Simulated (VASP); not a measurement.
A run of VASP 6.6.1 is set up as follows.

INCAR

```
SYSTEM = BaTiO3
PREC     = Accurate       ! precision mode
ENCUT    = 600            ! plane-wave cutoff, eV
EDIFF    = 1E-6           ! SCF threshold, eV
ISMEAR   = -1             ! smearing method
SIGMA    = 0.01           ! smearing width, eV
LREAL    = .False.        ! projectors in reciprocal space
LASPH    = .True.         ! aspherical terms in the spheres
NELM     = 120            ! most SCF steps
ALGO     = Normal         ! electronic algorithm
ISIF     = 2              ! what is computed and relaxed
LWAVE    = .False.        ! write WAVECAR
LCHARG   = .False.        ! write CHGCAR
GGA      = PE             ! functional
NBANDS   = 28             ! bands
GGA_COMPAT= .False.
```

File KPOINTS:

```
regular mesh
0
Gamma
  5 5 5
  0 0 0
```

File POSCAR:

```
BaTiO3
1.0
    4.0696795953      0.0000000000      0.0000000000
    0.0000000000      4.0696795953      0.0000000000
    0.0000000000      0.0000000000      4.0881975634
Ba Ti O
1 1 3
Direct
    0.0000000000      0.0000000000      0.0000000000
    0.5000000000      0.5000000000      0.4900000000
    0.5000000000      0.5000000000      0.0190000000
    0.5000000000      0.0000000000      0.5170000000
    0.0000000000      0.5000000000      0.5170000000
```

Potentials or basis: VASP PAW PBE potentials, release 64 (Ba_sv, Ti_sv, O).

Run with:

```console
$ cat potpaw_PBE.64/Ba_sv/POTCAR potpaw_PBE.64/Ti_sv/POTCAR potpaw_PBE.64/O/POTCAR > POTCAR
$ mpirun -np 1 vasp_std > vasp.out
```

(1) What does it give for the largest force?

(2) What does it give for the pressure?

(3) Estimate the band gap on the k mesh.

Answers

(1) 0.584 eV/Å.

(2) -4.3 GPa.

(3) 1.81 eV (least direct gap 1.99 eV).

Caveat: the cell stands under tension; spin-orbit coupling is left out, which moves the levels of the heavy elements.

Time and hardware: the PBE single point behind this (5 atoms in its input) took 58 s (wall time) on one MPI rank of Intel Xeon 8481C. The host was shared with other jobs.
